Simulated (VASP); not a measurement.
A run of VASP 6.6.1 is set up as follows.

Contents of INCAR:

```
SYSTEM = TaMoW
PREC = Accurate
ENCUT = 500
EDIFF = 1E-6
ISMEAR = 0
SIGMA = 0.05
LREAL = .FALSE.
LASPH = .TRUE.
NELM = 120
ALGO = Normal
ISIF = 2
LWAVE = .FALSE.
LCHARG = .FALSE.
NBANDS = 26
GGA_COMPAT = .FALSE.
```

The input KPOINTS:

```
regular mesh
0
G
  14 14 14
  0 0 0
```

The input POSCAR:

```
TaMoW
1.0
    1.6019480500      2.2860542900      0.0000000000
    1.6019480500     -2.2860542900      0.0000000000
   -1.6019480500      0.0000000000     -6.7468517900
Ta Mo W
1 1 1
Direct
    0.6663079400      0.6663079400      0.3326158800
    0.9975992700      0.9975992700      0.9951985400
    0.3360937800      0.3360937800      0.6721875600
```

Potentials or basis: VASP PAW LDA potentials, release 64 (Ta_pv, Mo_sv, W_sv).

Run with:

```bash
$ cat potpaw_LDA.64/Ta_pv/POTCAR potpaw_LDA.64/Mo_sv/POTCAR potpaw_LDA.64/W_sv/POTCAR > POTCAR
$ mpirun -np 1 vasp_std > vasp.out
```

What does it give for the pressure?

-9.8 GPa.

Predict the largest force.

0.014 eV/Å.

Estimate the band gap on the k mesh.

zero (an odd number of electrons rules out a gap without spin polarisation).

Stress tensor (GPa, compression positive):
```
-10.07   0.00   0.00
  0.00  -9.83   0.00
  0.00   0.00  -9.54
```

Caveat: the cell stands under tension; spin-orbit coupling is left out, which moves the levels of the heavy elements.

Cost: the LDA single point behind this (3 atoms in its input) took 6.1 min on one MPI rank of virtual AMD Turin. The host was shared, so the time is rough.
